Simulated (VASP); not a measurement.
# WS2 in VASP: single point with HSE06

Aim: the single point of WS2 with HSE06.

Everything below comes from runs of VASP 6.6.1. Logs are shortened: lines on timing, memory, paths and dates and some standing lists are left out, and cuts for length are marked.

## 1. The cell of the first run

The cell holds a sheet with vacuum, 3 atoms: a = 3.170 Å, b = 3.170 Å, c = 19.125 Å, α = 90.00°, β = 90.00°, γ = 120.00°.

## 2. Single point, HSE06

Input file POSCAR:

```
WS2
1.0
    3.1699794392      0.0000000000      0.0000000000
   -1.5849897196      2.7452827238      0.0000000000
    0.0000000000      0.0000000000     19.1252584108
S W
2 1
Direct
    0.6666666667      0.3333333333      0.4182950017
    0.6666666667      0.3333333333      0.5817049983
    0.3333333333      0.6666666667      0.5000000000
```

Input file INCAR.step1:

```
PREC = Accurate ; ENCUT = 400
EDIFF = 1E-5 ; ISMEAR = 0
SIGMA = 0.03 ; LREAL = False
LASPH = True ; NELM = 120
ALGO = Normal ; ISIF = 2
LWAVE = True ; LCHARG = False
LDIPOL = True ; IDIPOL = 3
DIPOL = 0.5 0.5 0.500 ; NBANDS = 20
GGA = PE ; GGA_COMPAT = False
NELMDL = -8
```

Input file INCAR.step2:

```
PREC = Accurate ; ENCUT = 400
EDIFF = 1E-6 ; ISMEAR = 0
SIGMA = 0.03 ; LREAL = False
LASPH = True ; NELM = 120
ALGO = Normal ; ISIF = 2
LWAVE = False ; LCHARG = False
LDIPOL = True ; IDIPOL = 3
DIPOL = 0.5 0.5 0.500 ; GGA = PE
LHFCALC = True ; HFSCREEN = 0.2079
PRECFOCK = Normal ; NBANDS = 20
ISTART = 1 ; GGA_COMPAT = False
```

Input file KPOINTS:

```
regular mesh
0
Gamma
  6 6 1
```

Potentials or basis: VASP PAW PBE potentials, release 64 (S, W_sv).

Launch:

```sh
cat potpaw_PBE.64/S/POTCAR potpaw_PBE.64/W_sv/POTCAR > POTCAR
cp INCAR.step1 INCAR
mpirun -np 1 vasp_std > vasp.out
cp INCAR.step2 INCAR
mpirun -np 1 vasp_std > vasp.out
```

OUTCAR:

```text
PREC = Accurate
   ENCUT = 400
   EDIFF = 1E-6
   ISMEAR = 0
   LREAL = False
   LASPH = True
   NELM = 120
   ISIF = 2
   GGA = PE
   LHFCALC = True
   HFSCREEN = 0.2079
   PRECFOCK = Normal
   ISTART = 1

 ion  position               nearest neighbor table
   1  0.667  0.333  0.418-   3 2.41   3 2.41   3 2.41
   2  0.667  0.333  0.582-   3 2.41   3 2.41   3 2.41
   3  0.333  0.667  0.500-   1 2.41   2 2.41   1 2.41   2 2.41   1 2.41   2 2.41

  LATTYP: Found a hexagonal cell.
 ALAT       =     3.1699794392
 C/A-ratio  =     6.0332436780

  Lattice vectors:

 A1 = (   3.1699794392,   0.0000000000,   0.0000000000)
 A2 = (  -1.5849897196,   2.7452827238,   0.0000000000)
 A3 = (   0.0000000000,   0.0000000000,  19.1252584108)

Analysis of symmetry for initial positions (statically):
=====================================================================
 Subroutine PRICEL returns:
 Original cell was already a primitive cell.

 Routine SETGRP: Setting up the symmetry group for a
 hexagonal supercell.

 Subroutine GETGRP returns: Found 12 space group operations
 (whereof 12 operations were pure point group operations)
 out of a pool of 24 trial point group operations.

The static configuration has the point symmetry D_3h.

Analysis of symmetry for dynamics (positions and initial velocities):
=====================================================================
 Subroutine PRICEL returns:
 Original cell was already a primitive cell.

 Routine SETGRP: Setting up the symmetry group for a
 hexagonal supercell.

 Subroutine GETGRP returns: Found 12 space group operations
 (whereof 12 operations were pure point group operations)
 out of a pool of 24 trial point group operations.

The dynamic configuration has the point symmetry D_3h.

 Subroutine INISYM returns: Found 12 space group operations
 (whereof 12 operations are pure point group operations),
 and found     1 'primitive' translations

----------------------------------------------------------------------------------------

                                     Primitive cell

  volume of cell :     166.4374

  direct lattice vectors                    reciprocal lattice vectors
     3.169979439  0.000000000  0.000000000     0.315459459  0.182130604  0.000000000
    -1.584989720  2.745282724  0.000000000     0.000000000  0.364261208  0.000000000
     0.000000000  0.000000000 19.125258411     0.000000000  0.000000000  0.052286875

  length of vectors
     3.169979439  3.169979439 19.125258411     0.364261208  0.364261208  0.052286875

[... 79 lines left out ...]
   ISMEAR =     0;   SIGMA  =   0.03  broadening in eV -4-tet -1-fermi 0-gaus
   EFERMI_NEDOS =   21; number of points for ismear=-14 and -15
   IALGO  =     38    algorithm
   IMIX   =      1    mixing-type and parameters
     AMIX     =   0.40;   BMIX     =  1.00
     AMIX_MAG =   1.60;   BMIX_MAG =  1.00
  volume/ion in A,a.u.               =      55.48       374.39
  Fermi-wavevector in a.u.,A,eV,Ry     =   0.881690  1.666152 10.576848  0.777376
  Thomas-Fermi vector in A             =   2.002220
   LORBIT       =      0    0 simple, 1 ext, 2 COOP (PROOUT), +10 PAW based schemes
   GGA     = PE    functional components
   LHFCALC =     T    Hartree Fock is set to
   PRECFOCK=normal    Normal, Fast or Accurate (Low or Medium for compatibility)
   ENCUT4O =  -1.0   cutoff for four orbital integrals eV
   NKREDX  =     1    reduce k-point grid by
   NKREDY  =     1    reduce k-point grid by
   NKREDZ  =     1    reduce k-point grid by
   AEXX    =    0.2500 exact exchange contribution
   HFSCREEN=    0.2079 screening length (either q_TF or 0.3 A-1)
   HFSCREENC=   0.2079 screening length for correlation (either q_TF or 0.3 A-1)
   ENCUTFOCK=  -1.0 apply spherical cutoff to Coloumb kernel
   IVDW    =     0    specifies the selected vdW correction
   LEPSILON=     F    determine dielectric tensor
   LRPA    =     F    only Hartree local field effects (RPA)
 non-spin polarized calculation
 Gauss-broadening in eV      SIGMA  =   0.03
  energy-cutoff  :      400.00
  volume of cell :      166.44
 maximum number of plane-waves:      3033
 NGX is ok and might be reduce to    24

 number of electron      25.9999994 magnetization

 dipolmoment           0.000000      0.000000      0.000000 electrons x Angstroem

 Free energy of the ion-electron system (eV)
  ---------------------------------------------------
  ext. energy  EPLUGINS =         0.00000000
  ---------------------------------------------------
  free energy    TOTEN  =       -28.11537470 eV

  energy without entropy =      -28.11537470  energy(sigma->0) =      -28.11537470

 E-fermi :  -1.9308     XC(G=0):  -3.3282

 val. band max:       -2.0723416072   @ k =   0.3333   0.3333   0.0000
 cond. band min:       0.2660180234   @ k =   0.3333   0.3333   0.0000
 fundamental gap:      2.3383596306
 Fermi energy:        -1.9307626658

 k-point     1 :       0.0000    0.0000    0.0000
  band No.  band energies     occupation
      1     -80.0932      2.00000
      2     -42.8857      2.00000
      3     -42.6792      2.00000
      4     -42.6792      2.00000
      5     -18.5566      2.00000
      6     -16.7339      2.00000
[... 150 lines left out ...]
     19       5.8983      0.00000
     20       8.1346      0.00000

------------------------ aborting loop because EDIFF is reached ----------------------------------------

 vacuum level on the upper side and lower side of the slab       (xc-potential included)         0.001         0.001

  FORCE on cell =-STRESS in cart. coord.  units (eV):
  Direction    XX          YY          ZZ          XY          YZ          ZX
  --------------------------------------------------------------------------------------
  -------------------------------------------------------------------------------------
  Total       -0.7669874     -0.7669874     -0.8093916      0.0000000     -0.0000000      0.0000000
  in kB       -7.3832567     -7.3832567     -7.7914530      0.0000000     -0.0000000      0.0000000
  external PRESSURE =      -7.5193221 kB  Pullay stress =       0.0000000 kB

 VOLUME and BASIS-vectors are now :
 -----------------------------------------------------------------------------
  energy-cutoff  :      400.00
  volume of cell :      166.44
      direct lattice vectors                 reciprocal lattice vectors
     3.169979439  0.000000000  0.000000000     0.315459459  0.182130604  0.000000000
    -1.584989720  2.745282724  0.000000000     0.000000000  0.364261208  0.000000000
     0.000000000  0.000000000 19.125258411     0.000000000  0.000000000  0.052286875

 POSITION                                       TOTAL-FORCE (eV/Angst)
 -----------------------------------------------------------------------------------
      1.58499      0.91509      8.00000         0.000000     -0.000000      0.246993
      1.58499      0.91509     11.12526         0.000000     -0.000000     -0.246993
     -0.00000      1.83019      9.56263         0.000000      0.000000      0.000000
 -----------------------------------------------------------------------------------
    total drift:                               -0.000003      0.000001      0.000000

  FREE ENERGIE OF THE ION-ELECTRON SYSTEM (eV)
  ---------------------------------------------------
  free  energy   TOTEN  =       -28.1153747003 eV

  energy  without entropy=      -28.1153747003  energy(sigma->0) =      -28.11537470

 vacuum level on the upper side and lower side of the slab         4.007         4.007
```

It took 15 min on 1 thread of Oxide Virtual Turin-like, shared host; peak memory 0.32 GiB.

What came out:

- Free energy: -28.1154 eV
- Largest force: 0.247 eV/Å
- Band gap on the k mesh: 2.34 eV

Forces in eV/Å, atoms in the order of the input:
```
S    0.000  0.000  0.247
S    0.000  0.000 -0.247
W    0.000  0.000  0.000
```

Levels at points of the mesh, in eV from the valence-band top:
```csv
k point,band 10,band 11,band 12,band 13,band 14,band 15,band 16,band 17
"(0.00, 0.00, 0.00)",-2.50,-1.86,-1.86,-0.09,3.65,3.65,3.79,3.79
"(0.50, 0.00, 0.00)",-3.91,-2.55,-1.54,-1.15,3.59,4.07,4.91,5.71
```

Caveat: the PAW data sets were made with another functional, which shifts forces and pressure a little; spin-orbit coupling is left out, which moves the levels of the heavy elements.
